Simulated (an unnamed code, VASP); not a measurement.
W3O4: VASP beside the unnamed code

```
W O
1.0
     4.28406    0.00000    0.00000
     0.00000    4.28406    0.00000
     0.00000    0.00000    4.28406
W O
3 4
Direct
  0.50000 0.50000 0.00000
  0.00000 0.50000 0.50000
  0.50000 0.00000 0.50000
  0.50000 0.50000 0.50000
  0.50000 0.00000 0.00000
  0.00000 0.50000 0.00000
  0.00000 0.00000 0.50000
```

Change from the starting cell: species swapped into the W3N4 type (Pm-3m, No. 221).

Alike in both runs: functional PBE; k mesh 10 × 10 × 10; occupations gaussian, width 0.1 eV; no spin polarisation.

The unnamed code relaxed the structure, and its values are those at the end. VASP's run is a single point on that final structure, the one shown.

|  | VASP | unnamed code |
| --- | --- | --- |
| version | VASP 6.6.1 | unnamed code |
| potentials or method | VASP PAW PBE potentials, release 64 (W_sv, O_h) | scalar-relativistic, plane waves, PAW |
| plane-wave cutoff (eV) | 1340 | 420 |
| valence electrons in the cell | 66 | 66 |

|  | VASP | unnamed code | unnamed code less VASP |
| --- | --- | --- | --- |
| gap on the k mesh at the Fermi level (eV) | none | none | - |
| pressure (GPa) | 1.5 | 0.0 | -1.49 |

A gap of «none» marks a metal or a gap that the smearing closes.

Spin-orbit coupling is off throughout.

How long it took:

- unnamed code: 36 s of wall time on 1 thread of an Arm Neoverse V1, started by `dft run input.yaml --threads 1 --pin off --max-ram 2048MiB --backend cpu --events-out ev --progress --plain --runs-dir out`.

Each run was timed once on a shared host, so it is rough. The unnamed code's time covers its whole relaxation, of 3 steps. The unnamed code was a development build. These times show the scale of the cost.
